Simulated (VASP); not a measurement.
# Sn2As3 (P4/mbm) in VASP: a series of runs

Sn2As3 is run at these levels: PBE; tasks: relaxation of cell and atoms.

Everything below comes from runs of VASP 6.6.1. Logs are shortened: lines on timing, memory, paths and dates and some standing lists are left out, and cuts for length are marked.

### 1 The cell of the first run

It takes space group P4/mbm (No. 127, tetragonal). The conventional cell has a = 8.115 Å, b = 8.115 Å, c = 4.077 Å, α = 90.00°, β = 90.00°, γ = 90.00°. Within 3.6 Å of Sn (site symmetry m2m) lie 1 Sn at 2.75 Å and 8 As at 3.07 to 3.23 Å. Within 4.3 Å of As (site symmetry 4/m) lie 4 Sn at 3.23 Å and 10 As at 3.61 to 4.08 Å. Within 4.3 Å of As (site symmetry m2m) lie 6 Sn at 3.07 to 3.21 Å and 11 As at 3.61 to 4.21 Å.

### 2 Relaxation of cell and atoms, PBE

Contents of INCAR:

```
PREC = Accurate
ENCUT = 600
EDIFF = 1E-7
ISMEAR = 0
SIGMA = 0.1
LREAL = False
LASPH = True
NELM = 60
ALGO = Normal
ISIF = 3
LWAVE = False
LCHARG = False
GGA = PE
IBRION = 2
NSW = 90
EDIFFG = -0.04
```

Contents of KPOINTS:

```
regular mesh
0
Gamma
  2 2 4
```

Contents of POSCAR:

```
Sn2As3
1.0
    8.1147813078      0.0000000000      0.0000000000
    0.0000000000      8.1147813078      0.0000000000
    0.0000000000      0.0000000000      4.0767141908
Sn As
4 6
Direct
    0.3800000000      0.8800000000      0.0000000000
    0.1200000000      0.3800000000      0.0000000000
    0.6200000000      0.1200000000      0.0000000000
    0.8800000000      0.6200000000      0.0000000000
    0.0000000000      0.0000000000      0.0000000000
    0.5000000000      0.5000000000      0.0000000000
    0.1800000000      0.6800000000      0.5000000000
    0.3200000000      0.1800000000      0.5000000000
    0.8200000000      0.3200000000      0.5000000000
    0.6800000000      0.8200000000      0.5000000000
```

Potentials or basis: VASP PAW PBE potentials, release 64 (Sn_d, As).

Run with:

```bash
$ cat potpaw_PBE.64/Sn_d/POTCAR potpaw_PBE.64/As/POTCAR > POTCAR
$ mpirun -np 1 vasp_std > vasp.out
```

OUTCAR:

```text
PREC = Accurate
   ENCUT = 600
   EDIFF = 1E-7
   ISMEAR = 0
   LREAL = False
   LASPH = True
   NELM = 60
   ISIF = 3
   GGA = PE
   IBRION = 2
   NSW = 90
   EDIFFG = -0.04

 ion  position               nearest neighbor table
   1  0.380  0.880  0.000-   3 2.75   7 3.07   7 3.07  10 3.21   8 3.21   8 3.21  10 3.21   5 3.23
                             6 3.23
   2  0.120  0.380  0.000-   4 2.75   8 3.07   8 3.07   9 3.21   7 3.21   7 3.21   9 3.21   5 3.23
                             6 3.23
   3  0.620  0.120  0.000-   1 2.75   9 3.07   9 3.07  10 3.21   8 3.21   8 3.21  10 3.21   5 3.23
                             6 3.23
   4  0.880  0.620  0.000-   2 2.75  10 3.07  10 3.07   7 3.21   7 3.21   9 3.21   9 3.21   5 3.23
                             6 3.23
   5  0.000  0.000  0.000-   1 3.23   2 3.23   3 3.23   4 3.23
   6  0.500  0.500  0.000-   1 3.23   2 3.23   3 3.23   4 3.23
   7  0.180  0.680  0.500-   1 3.07   1 3.07   4 3.21   2 3.21   2 3.21   4 3.21
   8  0.320  0.180  0.500-   2 3.07   2 3.07   3 3.21   1 3.21   1 3.21   3 3.21
   9  0.820  0.320  0.500-   3 3.07   3 3.07   4 3.21   2 3.21   2 3.21   4 3.21
  10  0.680  0.820  0.500-   4 3.07   4 3.07   1 3.21   1 3.21   3 3.21   3 3.21

  LATTYP: Found a simple tetragonal cell.
 ALAT       =     8.1147813078
 C/A-ratio  =     0.5023812764

  Lattice vectors:

 A1 = (   8.1147813078,   0.0000000000,   0.0000000000)
 A2 = (   0.0000000000,   8.1147813078,   0.0000000000)
 A3 = (   0.0000000000,   0.0000000000,   4.0767141908)

Analysis of symmetry for initial positions (statically):
=====================================================================
 Subroutine PRICEL returns:
 Original cell was already a primitive cell.

 Routine SETGRP: Setting up the symmetry group for a
 simple tetragonal supercell.

 Subroutine GETGRP returns: Found 16 space group operations
 (whereof  8 operations were pure point group operations)
 out of a pool of 16 trial point group operations.

The static configuration has the point symmetry C_4h.
 The point group associated with its full space group is D_4h.

Analysis of symmetry for dynamics (positions and initial velocities):
=====================================================================
 Subroutine PRICEL returns:
 Original cell was already a primitive cell.

 Routine SETGRP: Setting up the symmetry group for a
 simple tetragonal supercell.

 Subroutine GETGRP returns: Found 16 space group operations
 (whereof  8 operations were pure point group operations)
 out of a pool of 16 trial point group operations.

The dynamic configuration has the point symmetry C_4h.
 The point group associated with its full space group is D_4h.

 Subroutine INISYM returns: Found 16 space group operations
 (whereof  8 operations are pure point group operations),
 and found     1 'primitive' translations

----------------------------------------------------------------------------------------

                                     Primitive cell

  volume of cell :     268.4503

  direct lattice vectors                    reciprocal lattice vectors
     8.114781308  0.000000000  0.000000000     0.123231910  0.000000000  0.000000000
     0.000000000  8.114781308  0.000000000     0.000000000  0.123231910  0.000000000
     0.000000000  0.000000000  4.076714191     0.000000000  0.000000000  0.245295587

  length of vectors
     8.114781308  8.114781308  4.076714191     0.123231910  0.123231910  0.245295587

  position of ions in fractional coordinates (direct lattice)
     0.380000000  0.880000000  0.000000000
     0.120000000  0.380000000  0.000000000
     0.620000000  0.120000000  0.000000000
     0.880000000  0.620000000  0.000000000
     0.000000000  0.000000000  0.000000000
     0.500000000  0.500000000  0.000000000
     0.180000000  0.680000000  0.500000000
     0.320000000  0.180000000  0.500000000
     0.820000000  0.320000000  0.500000000
     0.680000000  0.820000000  0.500000000

  ion indices of the primitive-cell ions
   primitive index   ion index
                 1           1
                 2           2
                 3           3
                 4           4
                 5           5
                 6           6
                 7           7
                 8           8
                 9           9
                10          10

----------------------------------------------------------------------------------------

 KPOINTS: regular mesh

Automatic generation of k-mesh.
 Grid dimensions read from file:
 generate k-points for:    2    2    4

 Generating k-lattice:

  Cartesian coordinates                     Fractional coordinates (reciprocal lattice)
     0.061615955  0.000000000  0.000000000     0.500000000  0.000000000  0.000000000
     0.000000000  0.061615955  0.000000000     0.000000000  0.500000000  0.000000000
     0.000000000  0.000000000  0.061323897     0.000000000  0.000000000  0.250000000

  Length of vectors
     0.061615955  0.061615955  0.061323897

  Shift w.r.t. Gamma in fractional coordinates (k-lattice)
     0.000000000  0.000000000  0.000000000

 Subroutine IBZKPT returns following result:
 ===========================================

 Found      9 irreducible k-points:

 Following reciprocal coordinates:
            Coordinates               Weight
  0.000000  0.000000  0.000000      1.000000
  0.500000  0.000000  0.000000      2.000000
  0.500000  0.500000  0.000000      1.000000
  0.000000  0.000000  0.250000      2.000000
  0.500000  0.000000  0.250000      4.000000
  0.500000  0.500000  0.250000      2.000000
  0.000000  0.000000  0.500000      1.000000
  0.500000  0.000000  0.500000      2.000000
  0.500000  0.500000  0.500000      1.000000
   k-points           NKPTS =      9   k-points in BZ     NKDIM =      9   number of bands    NBANDS=     51
   number of dos      NEDOS =    301   number of ions     NIONS =     10
   total plane-waves  NPLWV = 176400
   dimension x,y,z NGX =    70 NGY =   70 NGZ =   36
   dimension x,y,z NGXF=   140 NGYF=  140 NGZF=   72
   ions per type =               4   6
   NGX,Y,Z   is equivalent  to a cutoff of  14.34, 14.34, 14.68 a.u.
   NGXF,Y,Z  is equivalent  to a cutoff of  28.68, 28.68, 29.36 a.u.
 SYSTEM =  unknown system
   PREC   = accura    normal or accurate (medium, high low for compatibility)
   ISTART =      0    job   : 0-new  1-cont  2-samecut
   ICHARG =      2    charge: 1-file 2-atom 10-const
   ISPIN  =      1    spin polarized calculation?
   LNONCOLLINEAR =      F non collinear calculations
   LSORBIT =      F    spin-orbit coupling
   LASPH  =      T    aspherical Exc in radial PAW
   ENCUT  =  600.0 eV  44.10 Ry    6.64 a.u.  16.21 16.21  8.14*2*pi/ulx,y,z
   NELM   =     60;   NELMIN=  2; NELMDL= -5     # of ELM steps
   EDIFF  = 0.1E-06   stopping-criterion for ELM
   LREAL  =      F    real-space projection
   EDIFFG = -.4E-01   stopping-criterion for IOM
   NSW    =     90    number of steps for IOM
   IBRION =      2    ionic relax: 0-MD 1-quasi-New 2-CG
   NFREE  =      1    steps in history (QN), initial steepest desc. (CG)
   ISIF   =      3    stress and relaxation
   ISYM   =      2    0-nonsym 1-usesym 2-fastsym
   POTIM  = 0.5000    time-step for ionic-motion
   TEBEG  =    0.0;   TEEND  =   0.0 temperature during run
   PSTRESS=    0.0 pullay stress
   NELECT =      86.0000    total number of electrons
   NUPDOWN=      -1.0000    fix difference up-down
   EMIN   =  10.00;   EMAX   =-10.00  energy-range for DOS
   EFERMI =   0.00;   METHOD = LEGACY
   ISMEAR =     0;   SIGMA  =   0.10  broadening in eV -4-tet -1-fermi 0-gaus
   EFERMI_NEDOS =   21; number of points for ismear=-14 and -15
   IALGO  =     38    algorithm
   IMIX   =      4    mixing-type and parameters
     AMIX     =   0.40;   BMIX     =  1.00
     AMIX_MAG =   1.60;   BMIX_MAG =  1.00
  volume/ion in A,a.u.               =      26.85       181.16
  Fermi-wavevector in a.u.,A,eV,Ry     =   1.120176  2.116826 17.072519  1.254795
  Thomas-Fermi vector in A             =   2.256821
   LORBIT       =      0    0 simple, 1 ext, 2 COOP (PROOUT), +10 PAW based schemes
   GGA     = PE    functional components
   LHFCALC =     F    Hartree Fock is set to
   AEXX    =    0.0000 exact exchange contribution
   IVDW    =     0    specifies the selected vdW correction
   LEPSILON=     F    determine dielectric tensor
   LRPA    =     F    only Hartree local field effects (RPA)
 conjugate gradient relaxation of ions
 non-spin polarized calculation
 Gauss-broadening in eV      SIGMA  =   0.10
  energy-cutoff  :      600.00
  volume of cell :      268.45
 maximum number of plane-waves:      9000
 NGX is ok and might be reduce to    70

--------------------------------------- Ionic step        1  -------------------------------------------

 number of electron      86.0000001 magnetization

 Free energy of the ion-electron system (eV)
  ---------------------------------------------------
  ext. energy  EPLUGINS =         0.00000000
  ---------------------------------------------------
  free energy    TOTEN  =       -38.20367731 eV

  energy without entropy =      -38.15404819  energy(sigma->0) =      -38.17886275

 E-fermi :   5.0348     XC(G=0):  -9.6819

 val. band max:        5.0239346526   @ k =   0.5000   0.0000   0.0000
 cond. band min:       5.0809663044   @ k =   0.5000   0.5000   0.0000
 fundamental gap:      0.0570316518
 Fermi energy:         5.0348386861

 k-point     1 :       0.0000    0.0000    0.0000
  band No.  band energies     occupation
      1     -16.7160      2.00000
      2     -16.7128      2.00000
      3     -16.5571      2.00000
      4     -16.5571      2.00000
      5     -16.5430      2.00000
      6     -16.5404      2.00000
[... 600 lines left out ...]
  FREE ENERGIE OF THE ION-ELECTRON SYSTEM (eV)
  ---------------------------------------------------
  free  energy   TOTEN  =       -39.4816956242 eV

  energy  without entropy=      -39.4376915297  energy(sigma->0) =      -39.45969358

[... ionic steps 4 to 28 ...]

--------------------------------------- Ionic step       29  -------------------------------------------

 number of electron      86.0000005 magnetization

------------------------ aborting loop because EDIFF is reached ----------------------------------------

  FORCE on cell =-STRESS in cart. coord.  units (eV):
  Direction    XX          YY          ZZ          XY          YZ          ZX
  --------------------------------------------------------------------------------------
  -------------------------------------------------------------------------------------
  Total       -0.2514042     -0.2514042     -0.7323914      0.0000000      0.0000000     -0.0000000
  in kB       -1.7124840     -1.7124840     -4.9888135      0.0000000      0.0000000     -0.0000000
  external PRESSURE =      -2.8045939 kB  Pullay stress =       0.0000000 kB
[... 73 lines left out ...]
  energy  without entropy=      -40.3292231259  energy(sigma->0) =      -40.34380076

--------------------------------------- Ionic step       31  -------------------------------------------

 number of electron      86.0000004 magnetization

 Free energy of the ion-electron system (eV)
  ---------------------------------------------------
  ext. energy  EPLUGINS =         0.00000000
  ---------------------------------------------------
  free energy    TOTEN  =       -40.36066093 eV

  energy without entropy =      -40.33256289  energy(sigma->0) =      -40.34661191

 E-fermi :   6.3803     XC(G=0): -10.2896

 val. band max:        6.3669562297   @ k =   0.5000   0.0000   0.5000
 cond. band min:       6.4081479141   @ k =   0.0000   0.0000   0.5000
 fundamental gap:      0.0411916844
 Fermi energy:         6.3803265678

 k-point     1 :       0.0000    0.0000    0.0000
  band No.  band energies     occupation
      1     -15.0438      2.00000
      2     -15.0345      2.00000
      3     -15.0300      2.00000
      4     -15.0300      2.00000
      5     -15.0109      2.00000
      6     -15.0031      2.00000
[... 512 lines left out ...]
  FREE ENERGIE OF THE ION-ELECTRON SYSTEM (eV)
  ---------------------------------------------------
  free  energy   TOTEN  =       -40.3606609314 eV

  energy  without entropy=      -40.3325628945  energy(sigma->0) =      -40.34661191

 reached required accuracy - stopping structural energy minimisation
```

Run time: 42 min. Hardware: 1 thread of Intel Xeon 6975P-C (Granite Rapids), shared host; peak memory 0.5 GiB.

What came out:

* Free energy: -40.3607 eV
* Relaxed volume: 23.41 Å³/atom
* Relaxed cell: a = 7.980 Å, b = 7.980 Å, c = 3.675 Å, α = 90.00°, β = 90.00°, γ = 90.00°
* Space group after relaxing (to 0.1 Å): P4/mbm (No. 127)
* Energy gained by relaxing: 215.7 meV/atom
* Ionic steps: 31
* Pressure after relaxing: 0.0 GPa
* Largest force after relaxing: 0.038 eV/Å
* Band gap on the k mesh: zero (bands 43 and 44 overlap by 2.32 eV)

Forces in eV/Å, atoms in the order of the input:
```
Sn  -0.027 -0.027  0.000
Sn   0.027 -0.027  0.000
Sn   0.027  0.027  0.000
Sn  -0.027  0.027  0.000
As   0.000  0.000  0.000
As   0.000  0.000  0.000
As  -0.027 -0.027  0.000
As   0.027 -0.027  0.000
As   0.027  0.027  0.000
As  -0.027  0.027  0.000
```

Step by step:
| step | energy change (eV) | largest force (eV/Å) | pressure (GPa) | volume (Å³) |
| --- | --- | --- | --- | --- |
| 1 | 0.0000 | 1.9781 | -4.99 | 268.45 |
| 2 | -1.2158 | 1.1102 | -0.28 | 237.24 |
| 3 | -1.2780 | 0.8320 | 1.81 | 229.35 |
| 4 | -1.4768 | 0.4486 | 0.35 | 234.35 |
| 5 | -1.5594 | 0.4833 | -1.06 | 241.18 |
| 6 | -1.6500 | 0.5531 | -0.19 | 236.77 |
| 7 | -1.7337 | 0.7092 | 2.62 | 225.90 |
| 8 | -1.7626 | 0.6852 | 2.59 | 225.77 |
| 9 | -1.8432 | 0.6192 | 2.55 | 225.37 |
| 10 | -1.9768 | 0.4176 | 2.67 | 224.58 |
| 11 | -1.9531 | 0.2463 | 3.78 | 223.01 |
| 12 | -2.0240 | 0.1397 | 2.99 | 223.85 |
| 13 | -2.0958 | 0.0919 | 1.31 | 229.05 |
| 14 | -2.1161 | 0.0780 | -0.17 | 234.31 |
| 15 | -2.1162 | 0.0785 | -0.07 | 233.91 |
| 16 | -2.1176 | 0.0722 | -0.06 | 233.88 |
| 17 | -2.1217 | 0.0535 | -0.03 | 233.78 |
| 18 | -2.1291 | 0.0162 | 0.04 | 233.57 |
| 19 | -2.1384 | 0.0920 | 0.21 | 233.12 |
| 20 | -2.1401 | 0.1117 | 0.31 | 232.92 |
| 21 | -2.1419 | 0.1622 | 0.53 | 232.50 |
| 22 | -2.1417 | 0.1257 | 0.41 | 232.76 |
| 23 | -2.1426 | 0.1413 | 0.47 | 232.63 |
| 24 | -2.1440 | 0.1441 | 0.44 | 232.77 |
| 25 | -2.1458 | 0.1546 | 0.34 | 233.15 |
| 26 | -2.1469 | 0.1481 | 0.28 | 233.32 |
| 27 | -2.1498 | 0.1302 | 0.13 | 233.82 |
| 28 | -2.1529 | 0.0956 | -0.17 | 234.82 |
| 29 | -2.1531 | 0.0827 | -0.28 | 235.21 |
| 30 | -2.1547 | 0.0706 | -0.21 | 234.89 |
| 31 | -2.1570 | 0.0383 | -0.02 | 234.06 |

Final structure:
```xyz
10
Lattice="7.9804 0.0000 0.0000 0.0000 7.9804 0.0000 0.0000 0.0000 3.6752" Properties=species:S:1:pos:R:3 pbc="T T T"
Sn    2.7004    6.6906    0.0000
Sn    1.2898    2.7004    0.0000
Sn    5.2800    1.2898    0.0000
Sn    6.6906    5.2800    0.0000
As    0.0000    0.0000    0.0000
As    3.9902    3.9902    0.0000
As    1.0932    5.0834    1.8376
As    2.8970    1.0932    1.8376
As    6.8872    2.8970    1.8376
As    5.0834    6.8872    1.8376
```

Levels at points of the mesh, in eV from the Fermi level:
```csv
k point,band 40,band 41,band 42,band 43,band 44,band 45
"(0.00, 0.00, 0.00)",-0.32,-0.21,0.16,0.16,0.40,0.96
"(0.50, 0.00, 0.00)",-0.34,0.34,0.34,1.09,1.09,1.28
"(0.50, 0.50, 0.00)",-0.31,1.11,1.11,1.19,1.19,1.60
"(0.00, 0.00, 0.50)",-0.49,-0.49,-0.27,0.03,0.23,0.23
"(0.50, 0.00, 0.50)",-1.89,-1.35,-1.35,-1.04,-1.04,-0.01
"(0.50, 0.50, 0.50)",-2.85,-1.47,-1.47,-1.12,-1.12,0.25
```

Caveat: the k points lie up to 0.43 Å⁻¹ apart in the final cell, too coarse for converged energies and pressures of a metal; spin-orbit coupling is left out, which moves the levels of the heavy elements.

(Continued in part 2 of 2.)

The gap in the log of VASP goes by the Fermi energy; the results here count the filled bands.